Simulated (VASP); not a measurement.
# Al15SiN16 (a cell with a defect) in VASP: settings compared

Al15SiN16 (a cell with a defect) is run at these levels: LDA, PBE; tasks: single point.

Program: VASP 6.6.1. These are calculated values, not measurements. Logs are shortened: lines on timing, memory, paths and dates and some standing lists are left out, and cuts for length are marked.

### 1 The cell of the first run

The cell holds a defect, 32 atoms: a = 6.260 Å, b = 6.260 Å, c = 10.035 Å, α = 90.00°, β = 90.00°, γ = 120.00°.

### 2 Single point, LDA

Input file INCAR:

```
ALGO = Normal ; EDIFF = 1E-6
ENCUT = 520 ; GGA = CA
GGA_COMPAT = False ; ISIF = 2
ISMEAR = -1 ; LASPH = True
LCHARG = True ; LELF = True
LREAL = Auto ; LVHAR = True
LWAVE = False ; NBANDS = 86
NELECT = 130.0 ; NELM = 120
PREC = Accurate ; SIGMA = 0.01
```

Input file KPOINTS:

```
Automatic mesh
0
Gamma
  1 1 1
  0.25 0.25 0.25
```

Input file POSCAR:

```
Al15SiN16
1.0
    6.2595139128      0.0000000578      0.0000000000
   -3.1297570064      5.4208980350      0.0000000000
    0.0000000000      0.0000000000     10.0348065929
Al Si N
15 1 16
Direct
    0.3394191038      0.1589659565      0.2393743575
    0.3177342131      0.1797970240      0.7384639208
    0.1605662478      0.3378617790      1.0015094255
    0.3279759485      0.6683920040      0.2575813574
    0.1710149151      0.8357990163      0.4994591075
    0.3278671231      0.6824090153      0.7547485539
    0.1595321775      0.8373184768      0.9958333461
    0.8300235309      0.1704586346      0.2572189522
    0.6646030342      0.3270855809      0.4988807386
    0.8156821769      0.1702653630      0.7547863476
    0.6607521150      0.3387218341      0.9958826751
    0.8317058765      0.6667352102      0.2485351720
    0.6682795874      0.8293281022      0.5006959639
    0.8260090903      0.6718667064      0.7487674734
    0.6606530054      0.8372739880      1.0048832587
    0.1758703421      0.3186538505      0.5227353885
    0.4008595050      0.0978957433      0.4035574602
    0.1675674042      0.3313907662      0.1914890876
    0.3246821845      0.1734688597      0.9352249443
    0.1440715623      0.3542198107      0.7038631594
    0.3205251337      0.6323737740      0.4502551716
    0.1571046426      0.8222853354      0.1808467069
    0.3299116200      0.6749054733      0.9425102153
    0.1606683804      0.8399984582      0.6908990088
    0.8645200687      0.1772458241      0.4496838970
    0.6757722316      0.3412397756      0.1808402728
    0.8234566406      0.1681547118      0.9424620825
    0.6577664218      0.3370577041      0.6903225112
    0.8357155832      0.6622779226      0.4383565049
    0.6642637982      0.8345203242      0.1947721902
    0.8244643574      0.6735768182      0.9370607251
    0.6600672007      0.8381900027      0.6913926148
```

Potentials or basis: VASP PAW LDA potentials, release 64 (Al, Si, N).

Run with:

```console
$ cat potpaw_LDA.64/Al/POTCAR potpaw_LDA.64/Si/POTCAR potpaw_LDA.64/N/POTCAR > POTCAR
$ mpirun -np 1 vasp_std > vasp.out
```

OUTCAR:

```text
EDIFF = 1E-6
   ENCUT = 520
   GGA = CA
   ISIF = 2
   ISMEAR = -1
   LASPH = True
   LREAL = Auto
   NELECT = 130.0
   NELM = 120
   PREC = Accurate

 ion  position               nearest neighbor table
   1  0.339  0.159  0.239-  17 1.78  26 1.92  22 1.92  18 1.93  11 3.00   7 3.00   8 3.04   4 3.04
                             3 3.08  12 3.13  12 3.13   5 3.14   9 3.14   8 3.23   4 3.23
   2  0.318  0.180  0.738-  24 1.90  28 1.91  20 1.92  19 1.98  16 2.65   5 3.04   9 3.06  10 3.12
                             6 3.12  14 3.13  14 3.13   3 3.14   6 3.15  10 3.15   7 3.18  11 3.18
   3  0.161  0.338  0.002-  19 1.90  18 1.91  23 1.92  27 1.92   1 3.08   6 3.10  10 3.10  15 3.13
                            11 3.13   8 3.13   7 3.13   7 3.13  15 3.13  11 3.13   4 3.13   2 3.14
   4  0.328  0.668  0.258-  22 1.92  30 1.93  18 1.94  21 1.94   5 3.00   1 3.04  13 3.06  12 3.10
                            15 3.11   8 3.12   3 3.13   8 3.14  12 3.16   7 3.20   1 3.23
   5  0.171  0.836  0.499-  17 1.82  29 1.92  24 1.92  21 1.98   4 3.00  16 3.02   2 3.04   6 3.06
                             9 3.08  12 3.12  14 3.12  13 3.13  13 3.13   1 3.14   9 3.18
   6  0.328  0.682  0.755-  20 1.86  24 1.87  23 1.88  32 1.91   7 2.99  10 3.05  16 3.06   5 3.06
                            15 3.09   3 3.10  14 3.11   2 3.12   2 3.15  13 3.15  14 3.15  10 3.21
   7  0.160  0.837  0.996-  22 1.86  23 1.88  31 1.91  19 1.92   6 2.99   1 3.00  14 3.07  12 3.10
                            11 3.12  15 3.12   3 3.13   3 3.13  11 3.14  15 3.14   2 3.18   4 3.20
   8  0.830  0.170  0.257-  26 1.92  30 1.93  25 1.94  18 1.95   9 2.99   1 3.04  13 3.06  12 3.10
                            15 3.11   4 3.12   3 3.13   4 3.14  12 3.16  11 3.20   1 3.23
   9  0.665  0.327  0.499-  17 1.82  29 1.92  28 1.92  25 1.97   8 2.99  16 3.04   2 3.06  10 3.06
                             5 3.08  12 3.11  13 3.13  14 3.13  13 3.13   1 3.14   5 3.18  16 3.24
  10  0.816  0.170  0.755-  20 1.86  28 1.88  27 1.88  32 1.91  11 2.99  16 3.05   6 3.05   9 3.06
                            15 3.09   3 3.10  14 3.11   2 3.12   2 3.15  13 3.15  14 3.15   6 3.21
  11  0.661  0.339  0.996-  26 1.86  27 1.88  31 1.91  19 1.92  10 2.99   1 3.00  14 3.07  12 3.10
                             7 3.12  15 3.12   3 3.13   3 3.13   7 3.14  15 3.14   2 3.18   8 3.20
  12  0.832  0.667  0.249-  22 1.89  26 1.89  30 1.90  29 1.91  15 3.07  13 3.09   7 3.10  11 3.10
                             8 3.10   4 3.10   9 3.11   5 3.12   1 3.13   1 3.13   8 3.16   4 3.16
  13  0.668  0.829  0.501-  32 1.92  29 1.92  21 1.96  25 1.96  14 3.02   4 3.06   8 3.06  12 3.09
                             5 3.13   9 3.13  16 3.13   9 3.13   5 3.13  16 3.15   6 3.15  10 3.15
  14  0.826  0.672  0.749-  31 1.89  32 1.89  24 1.90  28 1.91  13 3.02  11 3.07   7 3.07  10 3.11
                             6 3.11   5 3.12   9 3.13   2 3.13  15 3.13   2 3.13   6 3.15  10 3.15
  15  0.661  0.837  0.005-  23 1.90  27 1.90  31 1.90  30 1.91  12 3.07   6 3.09  10 3.09   8 3.11
                             4 3.11  11 3.12   7 3.12   3 3.13   3 3.13  14 3.13   7 3.14  11 3.14
  16  0.176  0.319  0.523-  25 1.84  21 1.85  20 1.85   2 2.65   5 3.02   9 3.04  10 3.05   6 3.06
                            13 3.13  13 3.15   9 3.24
  17  0.401  0.098  0.404-   1 1.78   5 1.82   9 1.82
  18  0.168  0.331  0.191-   3 1.91   1 1.93   4 1.94   8 1.95
  19  0.325  0.173  0.935-   3 1.90  11 1.92   7 1.92   2 1.98
  20  0.144  0.354  0.704-  16 1.85   6 1.86  10 1.86   2 1.92
  21  0.321  0.632  0.450-  16 1.85   4 1.94  13 1.96   5 1.98
  22  0.157  0.822  0.181-   7 1.86  12 1.89   1 1.92   4 1.92
  23  0.330  0.675  0.943-   7 1.88   6 1.88  15 1.90   3 1.92
  24  0.161  0.840  0.691-   6 1.87   2 1.90  14 1.90   5 1.92
  25  0.865  0.177  0.450-  16 1.84   8 1.94  13 1.96   9 1.97
  26  0.676  0.341  0.181-  11 1.86  12 1.89   1 1.92   8 1.92
  27  0.823  0.168  0.942-  10 1.88  11 1.88  15 1.90   3 1.92
  28  0.658  0.337  0.690-  10 1.88   2 1.91  14 1.91   9 1.92
  29  0.836  0.662  0.438-  12 1.91   9 1.92  13 1.92   5 1.92
  30  0.664  0.835  0.195-  12 1.90  15 1.91   8 1.93   4 1.93
  31  0.824  0.674  0.937-  14 1.89  15 1.90  11 1.91   7 1.91
  32  0.660  0.838  0.691-  14 1.89  10 1.91   6 1.91  13 1.92

  LATTYP: Found a hexagonal cell.
 ALAT       =     6.2595139128
 C/A-ratio  =     1.6031287306

  Lattice vectors:

 A1 = (   6.2595139128,   0.0000000578,   0.0000000000)
 A2 = (  -3.1297570064,   5.4208980350,   0.0000000000)
 A3 = (   0.0000000000,   0.0000000000,  10.0348065929)

Analysis of symmetry for initial positions (statically):
=====================================================================
 Subroutine PRICEL returns:
 Original cell was already a primitive cell.

 Routine SETGRP: Setting up the symmetry group for a
 hexagonal supercell.

 Subroutine GETGRP returns: Found  1 space group operations
 (whereof  1 operations were pure point group operations)
 out of a pool of 24 trial point group operations.

The static configuration has the point symmetry C_1 .

Analysis of symmetry for dynamics (positions and initial velocities):
=====================================================================
 Subroutine PRICEL returns:
 Original cell was already a primitive cell.

 Routine SETGRP: Setting up the symmetry group for a
 hexagonal supercell.

 Subroutine GETGRP returns: Found  1 space group operations
 (whereof  1 operations were pure point group operations)
 out of a pool of 24 trial point group operations.

The dynamic configuration has the point symmetry C_1 .

 Subroutine INISYM returns: Found  1 space group operations
[... 91 lines left out ...]
 Grid dimensions read from file:
 generate k-points for:    1    1    1

 Generating k-lattice:

  Cartesian coordinates                     Fractional coordinates (reciprocal lattice)
     0.159756813  0.092235641  0.000000000     1.000000000 -0.000000000  0.000000000
    -0.000000002  0.184471279  0.000000000     0.000000000  1.000000000  0.000000000
     0.000000000  0.000000000  0.099653141     0.000000000  0.000000000  1.000000000

  Length of vectors
     0.184471279  0.184471279  0.099653141

  Shift w.r.t. Gamma in fractional coordinates (k-lattice)
     0.250000000  0.250000000  0.250000000

 Subroutine IBZKPT returns following result:
 ===========================================

 Found      6 irreducible k-points:

 Following reciprocal coordinates:
            Coordinates               Weight
  0.250000  0.250000  0.250000      2.000000
 -0.250000  0.500000  0.250000      2.000000
  0.500000  0.250000  0.250000      2.000000
 -0.250000 -0.250000  0.250000      2.000000
  0.250000  0.500000  0.250000      2.000000
  0.500000 -0.250000  0.250000      2.000000
   k-points           NKPTS =      6   k-points in BZ     NKDIM =      6   number of bands    NBANDS=     86
   number of dos      NEDOS =    301   number of ions     NIONS =     32
   total plane-waves  NPLWV = 184320
   dimension x,y,z NGX =    48 NGY =   48 NGZ =   80
   dimension x,y,z NGXF=    96 NGYF=   96 NGZF=  160
   ions per type =              15   1  16
   NGX,Y,Z   is equivalent  to a cutoff of  12.75, 12.75, 13.25 a.u.
   NGXF,Y,Z  is equivalent  to a cutoff of  25.50, 25.50, 26.51 a.u.
 SYSTEM =  unknown system
   PREC   = accura    normal or accurate (medium, high low for compatibility)
   ISTART =      0    job   : 0-new  1-cont  2-samecut
   ICHARG =      2    charge: 1-file 2-atom 10-const
   ISPIN  =      1    spin polarized calculation?
   LNONCOLLINEAR =      F non collinear calculations
   LSORBIT =      F    spin-orbit coupling
   LASPH  =      T    aspherical Exc in radial PAW
   ENCUT  =  520.0 eV  38.22 Ry    6.18 a.u.  11.64 11.64 18.66*2*pi/ulx,y,z
   NELM   =    120;   NELMIN=  2; NELMDL= -5     # of ELM steps
   EDIFF  = 0.1E-05   stopping-criterion for ELM
   LREAL  =      T    real-space projection
   EDIFFG = 0.1E-04   stopping-criterion for IOM
   NSW    =      0    number of steps for IOM
   IBRION =     -1    ionic relax: 0-MD 1-quasi-New 2-CG
   NFREE  =      0    steps in history (QN), initial steepest desc. (CG)
   ISIF   =      2    stress and relaxation
   ISYM   =      2    0-nonsym 1-usesym 2-fastsym
   POTIM  = 0.5000    time-step for ionic-motion
   TEBEG  =    0.0;   TEEND  =   0.0 temperature during run
   PSTRESS=    0.0 pullay stress
   NELECT =     130.0000    total number of electrons
   NUPDOWN=      -1.0000    fix difference up-down
   EMIN   =  10.00;   EMAX   =-10.00  energy-range for DOS
   EFERMI =   0.00;   METHOD = LEGACY
   ISMEAR =    -1;   SIGMA  =   0.01  broadening in eV -4-tet -1-fermi 0-gaus
   EFERMI_NEDOS =   21; number of points for ismear=-14 and -15
   IALGO  =     38    algorithm
   IMIX   =      4    mixing-type and parameters
     AMIX     =   0.40;   BMIX     =  1.00
     AMIX_MAG =   1.60;   BMIX_MAG =  1.00
  volume/ion in A,a.u.               =      10.64        71.81
  Fermi-wavevector in a.u.,A,eV,Ry     =   1.187633  2.244301 19.190645  1.410473
  Thomas-Fermi vector in A             =   2.323780
   LORBIT       =      0    0 simple, 1 ext, 2 COOP (PROOUT), +10 PAW based schemes
   GGA     = CA    functional components
   LHFCALC =     F    Hartree Fock is set to
   AEXX    =    0.0000 exact exchange contribution
   IVDW    =     0    specifies the selected vdW correction
   LEPSILON=     F    determine dielectric tensor
   LRPA    =     F    only Hartree local field effects (RPA)
 non-spin polarized calculation
  energy-cutoff  :      520.00
  volume of cell :      340.50
 maximum number of plane-waves:      9148
 NGX is ok and might be reduce to    48

 number of electron     130.0000003 magnetization

 Free energy of the ion-electron system (eV)
  ---------------------------------------------------
  ext. energy  EPLUGINS =         0.00000000
  ---------------------------------------------------
  free energy    TOTEN  =      -253.67641228 eV

  energy without entropy =     -253.67641228  energy(sigma->0) =     -253.67641228

 E-fermi :   9.2666     XC(G=0): -11.2410

 val. band max:        8.9907298345   @ k =   0.5000   0.2500   0.2500
 cond. band min:      10.6737360759   @ k =  -0.2500  -0.2500   0.2500
 fundamental gap:      1.6830062414
 Fermi energy:         9.2665523062

 k-point     1 :       0.2500    0.2500    0.2500
  band No.  band energies     occupation
      1      -8.7965      2.00000
      2      -8.3806      2.00000
      3      -8.1732      2.00000
      4      -7.9867      2.00000
      5      -7.7933      2.00000
      6      -7.6082      2.00000
[... 469 lines left out ...]
     76      12.4693      0.00000
     77      12.6779      0.00000
 [bands above 77 left out]

------------------------ aborting loop because EDIFF is reached ----------------------------------------

  FORCE on cell =-STRESS in cart. coord.  units (eV):
  Direction    XX          YY          ZZ          XY          YZ          ZX
  --------------------------------------------------------------------------------------
  -------------------------------------------------------------------------------------
  Total       -6.7870928    -10.3403363      6.8474122     -2.6093123      2.3827394     -4.1952170
  in kB      -31.9354848    -48.6546542     32.2193075    -12.2776652     11.2115660    -19.7398640
  external PRESSURE =     -16.1236105 kB  Pullay stress =       0.0000000 kB

 VOLUME and BASIS-vectors are now :
 -----------------------------------------------------------------------------
  energy-cutoff  :      520.00
  volume of cell :      340.50
      direct lattice vectors                 reciprocal lattice vectors
     6.259513913  0.000000058  0.000000000     0.159756813  0.092235641  0.000000000
    -3.129757006  5.420898035  0.000000000    -0.000000002  0.184471279  0.000000000
     0.000000000  0.000000000 10.034806593     0.000000000  0.000000000  0.099653141

 POSITION                                       TOTAL-FORCE (eV/Angst)
 -----------------------------------------------------------------------------------
      1.62707      0.86174      2.40208         0.156979     -0.095069      0.039468
      1.42614      0.97466      7.41034         0.098051     -0.049152     -0.005917
     -0.05236      1.83151      0.01515        -0.105174      0.055789      0.021746
     -0.03893      3.62328      2.58478         0.094216     -0.067338      0.046721
     -1.54538      4.53078      5.01198        -0.001564      0.018329     -0.029134
     -0.08349      3.69927      7.57376         0.085030     -0.107126      0.007260
[... 24 lines left out ...]
      3.05261      3.65139      9.40322         0.157270     -0.093376     -0.011657
      1.50837      4.54374      6.93799        -0.130951      0.071252     -0.062431
 -----------------------------------------------------------------------------------
    total drift:                                0.010203     -0.006195      0.012370

  FREE ENERGIE OF THE ION-ELECTRON SYSTEM (eV)
  ---------------------------------------------------
  free  energy   TOTEN  =      -253.6764122817 eV

  energy  without entropy=     -253.6764122817  energy(sigma->0) =     -253.67641228
```

It took 6.9 min on 1 thread of Intel Xeon (Emerald Rapids), shared host; peak memory 0.4 GiB.

What came out:

```
Free energy   : -253.6764 eV
Largest force : 0.400 eV/Å
```

Forces in eV/Å, atoms in the order of the input:
```
Al   0.157 -0.095  0.039
Al   0.098 -0.049 -0.006
Al  -0.105  0.056  0.022
Al   0.094 -0.067  0.047
Al  -0.002  0.018 -0.029
Al   0.085 -0.107  0.007
Al  -0.118  0.053  0.016
Al   0.105 -0.041  0.021
Al  -0.077 -0.006 -0.016
Al   0.139 -0.019  0.018
Al  -0.082  0.057  0.006
Al   0.117 -0.072 -0.038
Al  -0.149  0.070 -0.012
Al   0.092 -0.058  0.004
Al  -0.104  0.074  0.020
Si  -0.042  0.097 -0.112
N    0.347 -0.199 -0.012
N   -0.150  0.057 -0.127
N    0.176 -0.095  0.049
N   -0.165  0.074  0.036
N   -0.011  0.034 -0.027
N   -0.110  0.141  0.133
N    0.151 -0.122 -0.098
N   -0.127  0.030  0.023
N   -0.014 -0.030 -0.014
N   -0.150  0.037  0.124
N    0.144 -0.050 -0.080
N   -0.113  0.114  0.033
N   -0.055  0.052  0.127
N   -0.158  0.068 -0.079
N    0.157 -0.093 -0.012
N   -0.131  0.071 -0.062
```

Levels at points of the mesh, in eV from the Fermi level:
```tsv
k point	band 62	band 63	band 64	band 65	band 66	band 67	band 68	band 69
(0.25, 0.25, 0.25)	-3.99	-3.82	-3.35	-0.48	1.41	1.86	2.29	2.38
```

Caveat: the k points lie up to 0.58 Å⁻¹ apart; the cell carries a net charge on a neutralising background, which shifts energy and pressure; the cell is charged against a uniform background, so pressure and absolute levels hang on convention.

### 3 Single point, PBE

Input file INCAR:

```
ALGO = Normal
EDIFF = 1E-6
ENCUT = 520
GGA = PE
GGA_COMPAT = False
ISIF = 2
ISMEAR = 0
LASPH = True
LCHARG = False
LREAL = Auto
LWAVE = False
NBANDS = 86
NELECT = 130.0
NELM = 120
PREC = Accurate
SIGMA = 0.01
```

KPOINTS is that of step 2.

POSCAR: that of step 2 with these lines changed.

```diff
@@ -2,5 +2,5 @@
 1.0
-    6.2595139128      0.0000000578      0.0000000000
-   -3.1297570064      5.4208980350      0.0000000000
-    0.0000000000      0.0000000000     10.0348065929
+    6.2595139092      0.0000000618      0.0000000000
+   -3.1297570081      5.4208980298      0.0000000000
+    0.0000000000      0.0000000000     10.0348065900
 Al Si N
```

Potentials or basis: VASP PAW PBE potentials, release 64 (Al, Si, N).

Run with:

```console
$ cat potpaw_PBE.64/Al/POTCAR potpaw_PBE.64/Si/POTCAR potpaw_PBE.64/N/POTCAR > POTCAR
$ mpirun -np 1 vasp_std > vasp.out
```

Run time: 9.4 min. Hardware: 1 thread of Intel Xeon (Emerald Rapids), shared host; peak memory 0.48 GiB.

The run converged. Its results:

```
Free energy   : -229.0493 eV
Largest force : 0.447 eV/Å
```

Forces in eV/Å, atoms in the order of the input:
```
Al   0.102 -0.066  0.006
Al   0.089 -0.044 -0.079
Al  -0.110  0.057  0.020
Al   0.086 -0.056  0.058
Al  -0.058  0.069  0.007
Al   0.102 -0.084 -0.011
Al  -0.131  0.073 -0.019
Al   0.089 -0.039  0.029
Al  -0.148  0.020  0.018
Al   0.127 -0.046 -0.003
Al  -0.103  0.059 -0.030
Al   0.112 -0.070 -0.032
Al  -0.151  0.076 -0.032
Al   0.096 -0.062 -0.024
Al  -0.108  0.077  0.023
Si   0.132 -0.004 -0.123
N    0.387 -0.221 -0.034
N   -0.141  0.052 -0.097
N    0.180 -0.098  0.038
N   -0.209  0.103  0.122
N    0.001  0.016 -0.037
N   -0.115  0.117  0.126
N    0.163 -0.133 -0.073
N   -0.131  0.013  0.047
N    0.008 -0.034 -0.027
N   -0.131  0.054  0.118
N    0.158 -0.055 -0.055
N   -0.104  0.126  0.055
N   -0.042  0.044  0.127
N   -0.162  0.070 -0.064
N    0.152 -0.090  0.002
N   -0.141  0.076 -0.053
```

Levels at points of the mesh, in eV from the Fermi level:
```
           k point  band 61  band 62  band 63  band 64  band 65  band 66  band 67  band 68  band 69  band 70
(0.25, 0.25, 0.25)    -3.98    -3.80    -3.63    -3.16    -0.29     1.64     2.14     2.53     2.66     2.78
```

Caveat: the k points lie up to 0.58 Å⁻¹ apart; the cell carries a net charge on a neutralising background, which shifts energy and pressure; the cell is charged against a uniform background, so pressure and absolute levels hang on convention.
